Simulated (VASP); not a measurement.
Co: single point with revPBE

The system is Co.

```
CELL_PARAMETERS angstrom
-2.92285 2.54371 1.23424
2.54371 -2.92285 1.23424
2.13545 2.13545 -1.92863
ATOMIC_POSITIONS crystal
Co 0.98866 0.01134 0.00000
Co 0.76134 0.23866 0.50000
```

This cell differs from its parent crystal: volume scaled by 1.12.

- Program: VASP 6.6.1
- Task: single point
- Functional: revPBE
- Potentials or basis: VASP PAW PBE potentials, release 64 (Co)
- Cutoff: 520 eV
- k mesh: 21 × 21 × 14
- Occupations: fermi-dirac, width 0.1 eV
- Spin: no spin polarisation
- Dipole correction: no
- Further INCAR settings: ALGO = Normal; EDIFF = 1e-06; NBANDS = 16

```yaml
Pressure: -18.5 GPa
Largest_force: 0.205 eV/Å
Band_gap_on_the_k_mesh: zero (band 9 reaches 8.94 eV, above the bottom of band 10 at 7.92 eV)
```

Forces on the atoms (eV/Å):
```
Co   0.145 -0.145  0.000
Co  -0.145  0.145  0.000
```

Stress tensor (GPa, compression positive):
```
-19.23   0.16  -0.33
  0.16 -19.23  -0.33
 -0.33  -0.33 -17.07
```

Levels at points of the mesh, in eV from the Fermi level:
```
           k point  band 7  band 8  band 9  band 10  band 11  band 12
(0.00, 0.00, 0.00)   -0.82   -0.34   -0.13     0.15     0.55     1.83
(0.00, 0.00, 0.50)   -1.35   -1.35    0.20     0.20     1.78     1.78
```

It took 11 min on 1 thread of Intel(R) Xeon(R) Platinum 8488C (Sapphire Rapids) (shared host), peak memory 0.63 GiB.

Caveat: the PAW data sets were made with another functional, which shifts forces and pressure a little; the run has no spin polarisation. Spin polarisation is off, so any magnetic state and its effect on volume and gap are missing.
